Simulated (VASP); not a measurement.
# BeSe2 in VASP: notebook

Runs on BeSe2. Level: PBE. Tasks: relaxation of cell and atoms, single point.

Everything below comes from runs of VASP 6.6.1. Logs are shortened: lines on timing, memory, paths and dates and some standing lists are left out, and cuts for length are marked.

### 1 The cell of the first run

The structure is orthorhombic, space group Cmmm (No. 65). The conventional cell has a = 4.288 Å, b = 4.893 Å, c = 6.036 Å, α = 90.00°, β = 90.00°, γ = 90.00°. Within 2.6 Å of Be (site symmetry mmm) lie 2 Se at 1.92 Å. Within 2.6 Å of Se (site symmetry mm2) lie 1 Be at 1.92 Å and 1 Se at 2.19 Å.

The cell was generated, and may not be a known phase.

### 2 Relaxation of cell and atoms, PBE

Input file INCAR:

```
SYSTEM = BeSe2
  PREC = Accurate
  ENCUT = 600
  EDIFF = 1E-7
  ISMEAR = 0
  SIGMA = 0.2
  LREAL = .FALSE.
  LASPH = .TRUE.
  NELM = 120
  ALGO = Normal
  ISIF = 3
  LWAVE = .FALSE.
  LCHARG = .FALSE.
  GGA = PE
  IBRION = 2
  NSW = 36
  EDIFFG = -0.08
  GGA_COMPAT = .FALSE.
  NELMIN = 4
```

Input file KPOINTS:

```
Automatic mesh
0
G
  6 6 3
  0 0 0
```

Input file POSCAR:

```
BeSe2
1.0
    2.1439926700     -2.4466551500      0.0000000000
    2.1439926700      2.4466551500      0.0000000000
    0.0000000000      0.0000000000      6.0357582500
Be Se
1 2
Direct
    0.0000000000      0.0000000000      0.5000000000
    0.0000000000      0.0000000000      0.8188805500
    0.0000000000      0.0000000000      0.1811194500
```

Potentials or basis: VASP PAW PBE potentials, release 64 (Be, Se).

Run with:

```console
$ cat potpaw_PBE.64/Be/POTCAR potpaw_PBE.64/Se/POTCAR > POTCAR
$ mpirun -np 1 vasp_std > vasp.out
```

OUTCAR:

```text
SYSTEM = BeSe2
   PREC = Accurate
   ENCUT = 600
   EDIFF = 1E-7
   ISMEAR = 0
   LREAL = .FALSE.
   LASPH = .TRUE.
   NELM = 120
   ISIF = 3
   GGA = PE
   IBRION = 2
   NSW = 36
   EDIFFG = -0.08
   NELMIN = 4

 ion  position               nearest neighbor table
   1  0.000  0.000  0.500-   2 1.92   3 1.92
   2  0.000  0.000  0.819-   1 1.92   3 2.19
   3  0.000  0.000  0.181-   1 1.92   2 2.19

  LATTYP: Found a base centered orthorhombic cell.
 ALAT       =     4.2879853400
 B/A-ratio  =     1.1411676841
 C/A-ratio  =     1.4075976878

  Lattice vectors:

 A1 = (   2.1439926700,  -2.4466551500,   0.0000000000)
 A2 = (   2.1439926700,   2.4466551500,   0.0000000000)
 A3 = (   0.0000000000,   0.0000000000,   6.0357582500)

Analysis of symmetry for initial positions (statically):
=====================================================================
 Subroutine PRICEL returns:
 Original cell was already a primitive cell.

 Routine SETGRP: Setting up the symmetry group for a
 base centered orthorhombic supercell.

 Subroutine GETGRP returns: Found  8 space group operations
 (whereof  8 operations were pure point group operations)
 out of a pool of  8 trial point group operations.

The static configuration has the point symmetry D_2h.

Analysis of symmetry for dynamics (positions and initial velocities):
=====================================================================
 Subroutine PRICEL returns:
 Original cell was already a primitive cell.

 Routine SETGRP: Setting up the symmetry group for a
 base centered orthorhombic supercell.

 Subroutine GETGRP returns: Found  8 space group operations
 (whereof  8 operations were pure point group operations)
 out of a pool of  8 trial point group operations.

The dynamic configuration has the point symmetry D_2h.

 Subroutine INISYM returns: Found  8 space group operations
 (whereof  8 operations are pure point group operations),
 and found     1 'primitive' translations

----------------------------------------------------------------------------------------

                                     Primitive cell

  volume of cell :      63.3225

  direct lattice vectors                    reciprocal lattice vectors
     2.143992670 -2.446655150  0.000000000     0.233209753 -0.204360635  0.000000000
     2.143992670  2.446655150  0.000000000     0.233209753  0.204360635  0.000000000
     0.000000000  0.000000000  6.035758250     0.000000000  0.000000000  0.165679267

  length of vectors
     3.253125573  3.253125573  6.035758250     0.310080728  0.310080728  0.165679267

  position of ions in fractional coordinates (direct lattice)
     0.000000000  0.000000000  0.500000000
     0.000000000  0.000000000  0.818880550
     0.000000000  0.000000000  0.181119450

  ion indices of the primitive-cell ions
   primitive index   ion index
                 1           1
                 2           2
                 3           3

----------------------------------------------------------------------------------------

 KPOINTS: Automatic mesh

Automatic generation of k-mesh.
 Grid dimensions read from file:
 generate k-points for:    6    6    3

 Generating k-lattice:

  Cartesian coordinates                     Fractional coordinates (reciprocal lattice)
     0.038868292 -0.034060106  0.000000000     0.166666667  0.000000000  0.000000000
     0.038868292  0.034060106  0.000000000     0.000000000  0.166666667  0.000000000
     0.000000000  0.000000000  0.055226422     0.000000000  0.000000000  0.333333333

  Length of vectors
     0.051680121  0.051680121  0.055226422

  Shift w.r.t. Gamma in fractional coordinates (k-lattice)
     0.000000000  0.000000000  0.000000000

 Subroutine IBZKPT returns following result:
 ===========================================

 Found     26 irreducible k-points:

 Following reciprocal coordinates:
            Coordinates               Weight
  0.000000  0.000000  0.000000      1.000000
  0.166667  0.000000  0.000000      4.000000
  0.333333  0.000000  0.000000      4.000000
  0.500000  0.000000  0.000000      2.000000
  0.166667  0.166667  0.000000      2.000000
  0.333333  0.166667  0.000000      4.000000
[... 16 lines left out ...]
  0.333333  0.333333  0.333333      4.000000
  0.500000  0.333333  0.333333      8.000000
 [... further k-points ...]
   k-points           NKPTS =     26   k-points in BZ     NKDIM =     26   number of bands    NBANDS=     11
   number of dos      NEDOS =    301   number of ions     NIONS =      3
   total plane-waves  NPLWV =  37632
   dimension x,y,z NGX =    28 NGY =   28 NGZ =   48
   dimension x,y,z NGXF=    56 NGYF=   56 NGZF=   96
   ions per type =               1   2
   NGX,Y,Z   is equivalent  to a cutoff of  14.31, 14.31, 13.22 a.u.
   NGXF,Y,Z  is equivalent  to a cutoff of  28.62, 28.62, 26.44 a.u.
 SYSTEM =  BeSe2
   PREC   = accura    normal or accurate (medium, high low for compatibility)
   ISTART =      0    job   : 0-new  1-cont  2-samecut
   ICHARG =      2    charge: 1-file 2-atom 10-const
   ISPIN  =      1    spin polarized calculation?
   LNONCOLLINEAR =      F non collinear calculations
   LSORBIT =      F    spin-orbit coupling
   LASPH  =      T    aspherical Exc in radial PAW
   ENCUT  =  600.0 eV  44.10 Ry    6.64 a.u.   6.50  6.50 12.05*2*pi/ulx,y,z
   NELM   =    120;   NELMIN=  4; NELMDL= -5     # of ELM steps
   EDIFF  = 0.1E-06   stopping-criterion for ELM
   LREAL  =      F    real-space projection
   EDIFFG = -.8E-01   stopping-criterion for IOM
   NSW    =     36    number of steps for IOM
   IBRION =      2    ionic relax: 0-MD 1-quasi-New 2-CG
   NFREE  =      1    steps in history (QN), initial steepest desc. (CG)
   ISIF   =      3    stress and relaxation
   ISYM   =      2    0-nonsym 1-usesym 2-fastsym
   POTIM  = 0.5000    time-step for ionic-motion
   TEBEG  =    0.0;   TEEND  =   0.0 temperature during run
   PSTRESS=    0.0 pullay stress
   NELECT =      14.0000    total number of electrons
   NUPDOWN=      -1.0000    fix difference up-down
   EMIN   =  10.00;   EMAX   =-10.00  energy-range for DOS
   EFERMI =   0.00;   METHOD = LEGACY
   ISMEAR =     0;   SIGMA  =   0.20  broadening in eV -4-tet -1-fermi 0-gaus
   EFERMI_NEDOS =   21; number of points for ismear=-14 and -15
   IALGO  =     38    algorithm
   IMIX   =      4    mixing-type and parameters
     AMIX     =   0.40;   BMIX     =  1.00
     AMIX_MAG =   1.60;   BMIX_MAG =  1.00
  volume/ion in A,a.u.               =      21.11       142.44
  Fermi-wavevector in a.u.,A,eV,Ry     =   0.989916  1.870669 13.332799  0.979933
  Thomas-Fermi vector in A             =   2.121549
   LORBIT       =      0    0 simple, 1 ext, 2 COOP (PROOUT), +10 PAW based schemes
   GGA     = PE    functional components
   LHFCALC =     F    Hartree Fock is set to
   AEXX    =    0.0000 exact exchange contribution
   IVDW    =     0    specifies the selected vdW correction
   LEPSILON=     F    determine dielectric tensor
   LRPA    =     F    only Hartree local field effects (RPA)
 conjugate gradient relaxation of ions
 non-spin polarized calculation
 Gauss-broadening in eV      SIGMA  =   0.20
  energy-cutoff  :      600.00
  volume of cell :       63.32
 maximum number of plane-waves:      2145
 NGX is ok and might be reduce to    28

--------------------------------------- Ionic step        1  -------------------------------------------

 number of electron      14.0000003 magnetization

 Free energy of the ion-electron system (eV)
  ---------------------------------------------------
  ext. energy  EPLUGINS =         0.00000000
  ---------------------------------------------------
  free energy    TOTEN  =        -7.77219692 eV

  energy without entropy =       -7.74156784  energy(sigma->0) =       -7.75688238

------------------------ aborting loop because EDIFF is reached ----------------------------------------

  FORCE on cell =-STRESS in cart. coord.  units (eV):
  Direction    XX          YY          ZZ          XY          YZ          ZX
  --------------------------------------------------------------------------------------
  -------------------------------------------------------------------------------------
  Total        1.5468501      1.8477525     17.7149586      0.0000000      0.0000000      0.0000000
  in kB       39.1382067     46.7516020    448.2216551      0.0000000      0.0000000      0.0000000
  external PRESSURE =     178.0371546 kB  Pullay stress =       0.0000000 kB
[... 92 lines left out ...]
  FREE ENERGIE OF THE ION-ELECTRON SYSTEM (eV)
  ---------------------------------------------------
  free  energy   TOTEN  =        -9.3901903842 eV

  energy  without entropy=       -9.3607743669  energy(sigma->0) =       -9.37548238

[... ionic steps 4 to 12 ...]

--------------------------------------- Ionic step       13  -------------------------------------------

 number of electron      14.0000004 magnetization

------------------------ aborting loop because EDIFF is reached ----------------------------------------
[... 69 lines left out ...]
--------------------------------------- Ionic step       15  -------------------------------------------

 number of electron      14.0000000 magnetization

 Free energy of the ion-electron system (eV)
  ---------------------------------------------------
  ext. energy  EPLUGINS =         0.00000000
  ---------------------------------------------------
  free energy    TOTEN  =       -10.33799332 eV

  energy without entropy =      -10.30897172  energy(sigma->0) =      -10.32348252

 E-fermi :   1.5167     XC(G=0):  -8.0038

 val. band max:        1.4655148796   @ k =   0.5000   0.1667   0.3333
 cond. band min:       1.5870943507   @ k =   0.3333   0.1667   0.3333
 fundamental gap:      0.1215794711
 Fermi energy:         1.5166678553

 k-point     1 :       0.0000    0.0000    0.0000
  band No.  band energies     occupation
      1     -12.3540      2.00000
      2     -12.1877      2.00000
      3      -3.9233      2.00000
      4      -2.1350      2.00000
      5       2.3370      0.00000
      6       2.4504      0.00000
      7       2.8258      0.00000
      8       2.9382      0.00000
      9       3.3614      0.00000
     10       8.6689      0.00000
     11       8.6958      0.00000
[... 309 lines left out ...]
 k-point    24 :       0.5000    0.3333    0.3333
  band No.  band energies     occupation
      1     -10.2611      2.00000
      2     -10.2355      2.00000
      3      -2.5099      2.00000
      4      -1.9426      2.00000
      5      -1.2230      2.00000
      6      -0.9485      2.00000
      7      -0.7618      2.00000
      8      -0.4098      2.00000
      9       3.4809      0.00000
     10       4.9879      0.00000
     11       6.8731      0.00000

 [... further k-points ...]

------------------------ aborting loop because EDIFF is reached ----------------------------------------

  FORCE on cell =-STRESS in cart. coord.  units (eV):
  Direction    XX          YY          ZZ          XY          YZ          ZX
  --------------------------------------------------------------------------------------
  -------------------------------------------------------------------------------------
  Total        0.0957002     -0.0329146      0.1009438      0.0000000      0.0000000      0.0000000
  in kB        1.9267875     -0.6626891      2.0323605      0.0000000      0.0000000      0.0000000
  external PRESSURE =       1.0988196 kB  Pullay stress =       0.0000000 kB
[... 18 lines left out ...]
  FREE ENERGIE OF THE ION-ELECTRON SYSTEM (eV)
  ---------------------------------------------------
  free  energy   TOTEN  =       -10.3379933241 eV

  energy  without entropy=      -10.3089717207  energy(sigma->0) =      -10.32348252

 reached required accuracy - stopping structural energy minimisation
```

It took 2.7 min on 1 thread of Intel Xeon 8481C, shared host; peak memory 0.21 GiB.

Results:

```yaml
Free_energy: -10.3380 eV
Relaxed_volume: 26.53 Å³/atom
Relaxed_cell: a = 3.096 Å, b = 3.096 Å, c = 8.308 Å, α = 90.00°, β = 90.00°, γ = 91.69°
Space_group_after_relaxing_to_0.1_Å: Cmmm (No. 65)
Energy_gained_by_relaxing: 855.3 meV/atom
Ionic_steps: 15
Pressure_after_relaxing: 0.1 GPa
Largest_force_after_relaxing: 0.007 eV/Å
Band_gap_on_the_k_mesh: zero (bands 7 and 8 overlap by 3.75 eV)
```

Forces on the atoms (eV/Å):
```
Be   0.000  0.000  0.000
Se   0.000  0.000  0.007
Se   0.000  0.000 -0.007
```

Stress tensor (GPa, compression positive):
```
 0.19  0.00  0.00
 0.00 -0.07  0.00
 0.00  0.00  0.20
```

Step by step:
```tsv
step	energy change (eV)	largest force (eV/Å)	pressure (GPa)	volume (Å³)
1	0.0000	1.8543	17.80	63.32
2	-1.2797	2.5306	-8.13	85.86
3	-1.6180	2.6887	-3.71	77.73
4	-2.2135	1.4305	-3.09	75.52
5	-2.4335	1.1681	4.47	71.28
6	-2.4930	0.1786	1.10	72.73
7	-2.4934	0.2521	1.33	72.62
8	-2.5097	0.6365	-1.07	74.39
9	-2.5263	0.2813	-0.17	73.66
10	-2.5354	0.1975	0.14	73.84
11	-2.5458	0.0099	0.89	74.21
12	-2.5464	0.0545	1.16	74.33
13	-2.5522	0.0049	0.83	75.32
14	-2.5610	0.1665	-0.04	78.33
15	-2.5658	0.0065	0.11	79.58
```

Final structure:
```xyz
3
Lattice="2.1565 -2.2209 0.0000 2.1565 2.2209 0.0000 0.0000 0.0000 8.3076" Properties=species:S:1:pos:R:3 pbc="T T T"
Be    0.0000    0.0000    4.1538
Se    4.3130    0.0000    6.1731
Se    0.0000    0.0000    2.1345
```

Levels at points of the mesh, in eV from the Fermi level:
```csv
k point,band 4,band 5,band 6,band 7,band 8,band 9,band 10,band 11
"(0.00, 0.00, 0.00)",-3.65,0.82,0.93,1.31,1.42,1.84,7.15,7.18
"(0.50, 0.00, 0.00)",-4.27,-3.76,-2.65,0.75,1.73,2.18,4.62,7.50
"(0.50, 0.50, 0.00)",-3.52,-3.14,-2.92,-2.32,-1.78,2.32,2.58,3.99
```

Caveat: the volume moved by over 15 % at a fixed basis, so the end points are rough; this functional lacks dispersion, which binds layers or chains, so the pressure and a relaxed spacing across them are unreliable.

(Part 1 of 2 ends here.)

The gap in the log of VASP goes by the Fermi energy; the results here count the filled bands.